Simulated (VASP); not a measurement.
# Mo in VASP: single point with PBE

Aim: the single point of Mo with PBE.

Program: VASP 6.6.1. These are calculated values, not measurements. Logs are shortened: lines on timing, memory, paths and dates and some standing lists are left out, and cuts for length are marked.

### Step 1. The cell of the first run

The cell holds a slab with vacuum, 3 atoms: a = 2.737 Å, b = 2.737 Å, c = 24.107 Å, α = 90.00°, β = 90.00°, γ = 109.47°.

### Step 2. Single point, PBE

INCAR

```
PREC     = Accurate       # precision mode
ENCUT    = 400            # plane-wave cutoff, eV
EDIFF    = 1E-6           # SCF threshold, eV
ISMEAR   = 1              # smearing method
SIGMA    = 0.1            # smearing width, eV
LREAL    = False          # projectors in reciprocal space
LASPH    = True           # aspherical terms in the spheres
NELM     = 120            # most SCF steps
ALGO     = Normal         # electronic algorithm
ISIF     = 2              # what is computed and relaxed
LWAVE    = False          # write WAVECAR
LCHARG   = False          # write CHGCAR
LDIPOL   = True         
IDIPOL   = 3            
DIPOL    = 0.5 0.5 0.338
GGA      = PE             # functional
NBANDS   = 28             # bands
GGA_COMPAT= False        
NELMDL   = -8
```

KPOINTS

```
regular mesh
0
Gamma
  14 14 1
```

POSCAR

```
Mo
1.0
    2.7370646249      0.0000000045      0.0000000000
   -0.9123549044      2.5805292653      0.0000000000
    0.0000000000      0.0000000000     24.1066676301
Mo
3
Direct
    0.0000000000      0.0000000000      0.2488937954
    0.5000000000      0.5000000000      0.3360844035
    0.0000000000      0.0000000000      0.4296600645
```

Potentials or basis: VASP PAW PBE potentials, release 64 (Mo_sv).

Command:

```bash
> cat potpaw_PBE.64/Mo_sv/POTCAR > POTCAR
> mpirun -np 1 vasp_std > vasp.out
```

OUTCAR:

```text
PREC = Accurate
   ENCUT = 400
   EDIFF = 1E-6
   ISMEAR = 1
   LREAL = False
   LASPH = True
   NELM = 120
   ISIF = 2
   GGA = PE
   NELMDL = -8

 ion  position               nearest neighbor table
   1  0.000  0.000  0.249-   2 2.63   2 2.63   2 3.07   2 3.07
   2  0.500  0.500  0.336-   1 2.63   1 2.63   3 2.75   3 2.75   1 3.07   1 3.07   3 3.18   3 3.18

   3  0.000  0.000  0.430-   2 2.75   2 2.75   2 3.18   2 3.18

  LATTYP: Found a base centered orthorhombic cell.
 ALAT       =     3.1604899741
 B/A-ratio  =     1.4142135770
 C/A-ratio  =     7.6275096038

  Lattice vectors:

 A1 = (   2.7370646249,   0.0000000045,   0.0000000000)
 A2 = (  -0.9123549044,   2.5805292653,   0.0000000000)
 A3 = (   0.0000000000,   0.0000000000,  24.1066676301)

Analysis of symmetry for initial positions (statically):
=====================================================================
 Subroutine PRICEL returns:
 Original cell was already a primitive cell.

 Routine SETGRP: Setting up the symmetry group for a
 base centered orthorhombic supercell.

 Subroutine GETGRP returns: Found  4 space group operations
 (whereof  4 operations were pure point group operations)
 out of a pool of  8 trial point group operations.

The static configuration has the point symmetry C_2v.

Analysis of symmetry for dynamics (positions and initial velocities):
=====================================================================
 Subroutine PRICEL returns:
 Original cell was already a primitive cell.

 Routine SETGRP: Setting up the symmetry group for a
 base centered orthorhombic supercell.

 Subroutine GETGRP returns: Found  4 space group operations
 (whereof  4 operations were pure point group operations)
 out of a pool of  8 trial point group operations.

The dynamic configuration has the point symmetry C_2v.

 Subroutine INISYM returns: Found  4 space group operations
 (whereof  4 operations are pure point group operations),
 and found     1 'primitive' translations

----------------------------------------------------------------------------------------

                                     Primitive cell

  volume of cell :     170.2672

  direct lattice vectors                    reciprocal lattice vectors
     2.737064625  0.000000004  0.000000000     0.365354910  0.129172472  0.000000000
    -0.912354904  2.580529265  0.000000000    -0.000000001  0.387517403  0.000000000
     0.000000000  0.000000000 24.106667630     0.000000000  0.000000000  0.041482299

  length of vectors
     2.737064625  2.737064625 24.106667630     0.387517403  0.387517403  0.041482299

  position of ions in fractional coordinates (direct lattice)
     0.000000000  0.000000000  0.248893795
     0.500000000  0.500000000  0.336084404
     0.000000000  0.000000000  0.429660064

  ion indices of the primitive-cell ions
   primitive index   ion index
                 1           1
                 2           2
                 3           3

----------------------------------------------------------------------------------------

 KPOINTS: regular mesh

Automatic generation of k-mesh.
 Grid dimensions read from file:
 generate k-points for:   14   14    1

 Generating k-lattice:

  Cartesian coordinates                     Fractional coordinates (reciprocal lattice)
     0.026096779  0.009226605  0.000000000     0.071428571  0.000000000  0.000000000
    -0.000000000  0.027679815  0.000000000     0.000000000  0.071428571  0.000000000
     0.000000000  0.000000000  0.041482299     0.000000000  0.000000000  1.000000000

  Length of vectors
     0.027679815  0.027679815  0.041482299

  Shift w.r.t. Gamma in fractional coordinates (k-lattice)
     0.000000000  0.000000000  0.000000000

 Subroutine IBZKPT returns following result:
 ===========================================

 Found     57 irreducible k-points:

 Following reciprocal coordinates:
            Coordinates               Weight
  0.000000  0.000000  0.000000      1.000000
  0.071429  0.000000  0.000000      4.000000
  0.142857 -0.000000  0.000000      4.000000
  0.214286  0.000000  0.000000      4.000000
  0.285714  0.000000  0.000000      4.000000
  0.357143  0.000000  0.000000      4.000000
[... 16 lines left out ...]
  0.214286  0.142857  0.000000      4.000000
  0.285714  0.142857  0.000000      4.000000
 [... further k-points ...]
   k-points           NKPTS =     57   k-points in BZ     NKDIM =     57   number of bands    NBANDS=     28
   number of dos      NEDOS =    301   number of ions     NIONS =      3
   total plane-waves  NPLWV =  51840
   dimension x,y,z NGX =    18 NGY =   18 NGZ =  160
   dimension x,y,z NGXF=    36 NGYF=   36 NGZF=  320
   ions per type =               3
   NGX,Y,Z   is equivalent  to a cutoff of  10.93, 10.93, 11.03 a.u.
   NGXF,Y,Z  is equivalent  to a cutoff of  21.87, 21.87, 22.07 a.u.
 SYSTEM =  unknown system
   PREC   = accura    normal or accurate (medium, high low for compatibility)
   ISTART =      0    job   : 0-new  1-cont  2-samecut
   ICHARG =      2    charge: 1-file 2-atom 10-const
   ISPIN  =      1    spin polarized calculation?
   LNONCOLLINEAR =      F non collinear calculations
   LSORBIT =      F    spin-orbit coupling
   LASPH  =      T    aspherical Exc in radial PAW
   ENCUT  =  400.0 eV  29.40 Ry    5.42 a.u.   4.46  4.46 39.31*2*pi/ulx,y,z
   NELM   =    120;   NELMIN=  2; NELMDL= -8     # of ELM steps
   EDIFF  = 0.1E-05   stopping-criterion for ELM
   LREAL  =      F    real-space projection
   EDIFFG = 0.1E-04   stopping-criterion for IOM
   NSW    =      0    number of steps for IOM
   IBRION =     -1    ionic relax: 0-MD 1-quasi-New 2-CG
   NFREE  =      0    steps in history (QN), initial steepest desc. (CG)
   ISIF   =      2    stress and relaxation
   ISYM   =      2    0-nonsym 1-usesym 2-fastsym
   POTIM  = 0.5000    time-step for ionic-motion
   TEBEG  =    0.0;   TEEND  =   0.0 temperature during run
   PSTRESS=    0.0 pullay stress
   NELECT =      42.0000    total number of electrons
   NUPDOWN=      -1.0000    fix difference up-down
   EMIN   =  10.00;   EMAX   =-10.00  energy-range for DOS
   EFERMI =   0.00;   METHOD = LEGACY
   ISMEAR =     1;   SIGMA  =   0.10  broadening in eV -4-tet -1-fermi 0-gaus
   EFERMI_NEDOS =   21; number of points for ismear=-14 and -15
   IALGO  =     38    algorithm
   IMIX   =      4    mixing-type and parameters
     AMIX     =   0.40;   BMIX     =  1.00
     AMIX_MAG =   1.60;   BMIX_MAG =  1.00
  volume/ion in A,a.u.               =      56.76       383.01
  Fermi-wavevector in a.u.,A,eV,Ry     =   1.026710  1.940200 14.342342  1.054132
  Thomas-Fermi vector in A             =   2.160617
   LORBIT       =      0    0 simple, 1 ext, 2 COOP (PROOUT), +10 PAW based schemes
   GGA     = PE    functional components
   LHFCALC =     F    Hartree Fock is set to
   AEXX    =    0.0000 exact exchange contribution
   IVDW    =     0    specifies the selected vdW correction
   LEPSILON=     F    determine dielectric tensor
   LRPA    =     F    only Hartree local field effects (RPA)
 non-spin polarized calculation
 Methfessel and Paxton  Order N= 1 SIGMA  =   0.10
  energy-cutoff  :      400.00
  volume of cell :      170.27
 maximum number of plane-waves:      3161
 NGX is ok and might be reduce to    18

 dipolmoment           0.000000      0.000000     -0.087324 electrons x Angstroem

 number of electron      42.0000009 magnetization

 dipolmoment           0.000000      0.000000      0.008224 electrons x Angstroem

 Free energy of the ion-electron system (eV)
  ---------------------------------------------------
  ext. energy  EPLUGINS =         0.00000000
  ---------------------------------------------------
  free energy    TOTEN  =       -30.20603486 eV

  energy without entropy =      -30.20283404  energy(sigma->0) =      -30.20496792

 E-fermi :   0.1452     XC(G=0):  -4.5893

 val. band max:        0.1226693718   @ k =   0.5000   0.2857   0.0000
 cond. band min:       0.1476271223   @ k =  -0.4286   0.4286   0.0000
 fundamental gap:      0.0249577505
 Fermi energy:         0.1452066509

 k-point     1 :       0.0000    0.0000    0.0000
  band No.  band energies     occupation
      1     -61.1114      2.00000
      2     -60.8223      2.00000
      3     -60.7449      2.00000
      4     -35.6176      2.00000
      5     -34.9960      2.00000
      6     -34.8137      2.00000
[... 20 lines left out ...]
     27       1.8212     -0.00000
     28       2.0223     -0.00000

 k-point     2 :       0.0714    0.0000    0.0000
  band No.  band energies     occupation
      1     -61.1034      2.00000
      2     -60.8163      2.00000
      3     -60.7403      2.00000
      4     -35.6032      2.00000
      5     -35.0260      2.00000
      6     -34.8071      2.00000
[... 20 lines left out ...]
     27       1.9054     -0.00000
     28       2.1275     -0.00000

 k-point     3 :       0.1429   -0.0000    0.0000
  band No.  band energies     occupation
      1     -61.0806      2.00000
      2     -60.7995      2.00000
      3     -60.7275      2.00000
      4     -35.5636      2.00000
      5     -35.1149      2.00000
      6     -34.8031      2.00000
[... 20 lines left out ...]
     27       1.8904     -0.00000
     28       2.3164      0.00000

 k-point     4 :       0.2143    0.0000    0.0000
  band No.  band energies     occupation
      1     -61.0472      2.00000
      2     -60.7752      2.00000
      3     -60.7091      2.00000
      4     -35.5111      2.00000
      5     -35.2607      2.00000
      6     -34.8296      2.00000
[... 578 lines left out ...]
     27       2.4234      0.00000
     28       2.4783      0.00000

 k-point    23 :       0.2143    0.1429    0.0000
  band No.  band energies     occupation
      1     -61.0037      2.00000
      2     -60.7495      2.00000
      3     -60.6930      2.00000
      4     -35.4444      2.00000
      5     -35.3676      2.00000
      6     -34.8704      2.00000
[... 20 lines left out ...]
     27       2.4101      0.00000
     28       2.8525      0.00000

 k-point    24 :       0.2857    0.1429    0.0000
  band No.  band energies     occupation
      1     -60.9691      2.00000
      2     -60.7247      2.00000
      3     -60.6720      2.00000
      4     -35.5149      2.00000
      5     -35.4063      2.00000
      6     -34.9670      2.00000
[... 20 lines left out ...]
     27       2.4719      0.00000
     28       3.2213      0.00000

 [... further k-points ...]

------------------------ aborting loop because EDIFF is reached ----------------------------------------

 vacuum level on the upper side and lower side of the slab       (xc-potential included)        -0.053        -0.276

  FORCE on cell =-STRESS in cart. coord.  units (eV):
  Direction    XX          YY          ZZ          XY          YZ          ZX
  --------------------------------------------------------------------------------------
  -------------------------------------------------------------------------------------
  Total       -3.2743919     -3.2216904     -1.0243507      0.0745311      0.0000000      0.0000000
  in kB      -30.8113137    -30.3154045     -9.6389165      0.7013215      0.0000000      0.0000000
  external PRESSURE =     -23.5885449 kB  Pullay stress =       0.0000000 kB

 VOLUME and BASIS-vectors are now :
 -----------------------------------------------------------------------------
  energy-cutoff  :      400.00
  volume of cell :      170.27
      direct lattice vectors                 reciprocal lattice vectors
     2.737064625  0.000000004  0.000000000     0.365354910  0.129172472  0.000000000
    -0.912354904  2.580529265  0.000000000    -0.000000001  0.387517403  0.000000000
     0.000000000  0.000000000 24.106667630     0.000000000  0.000000000  0.041482299

 POSITION                                       TOTAL-FORCE (eV/Angst)
 -----------------------------------------------------------------------------------
      0.00000      0.00000      6.00000         0.000000      0.000000     -0.287597
      0.91235      1.29026      8.10188         0.000000      0.000000      0.872491
      0.00000      0.00000     10.35767        -0.000000      0.000000     -0.584894
 -----------------------------------------------------------------------------------
    total drift:                               -0.000000     -0.000000      0.000138

  FREE ENERGIE OF THE ION-ELECTRON SYSTEM (eV)
  ---------------------------------------------------
  free  energy   TOTEN  =       -30.2060348569 eV

  energy  without entropy=      -30.2028340365  energy(sigma->0) =      -30.20496792

 vacuum level on the upper side and lower side of the slab         4.770         4.547
```

Wall time 4.9 min (1 thread of Intel Xeon (Emerald Rapids), shared host); peak memory 0.3 GiB.

Results:

```yaml
Free_energy: -30.2060 eV
Largest_force: 0.872 eV/Å
Band_gap_on_the_k_mesh: zero (bands 21 and 22 overlap by 1.95 eV)
```

Forces on the atoms (eV/Å):
```
Mo   0.000  0.000 -0.288
Mo   0.000  0.000  0.872
Mo   0.000  0.000 -0.585
```

The gap in the log of VASP goes by the Fermi energy; the results here count the filled bands.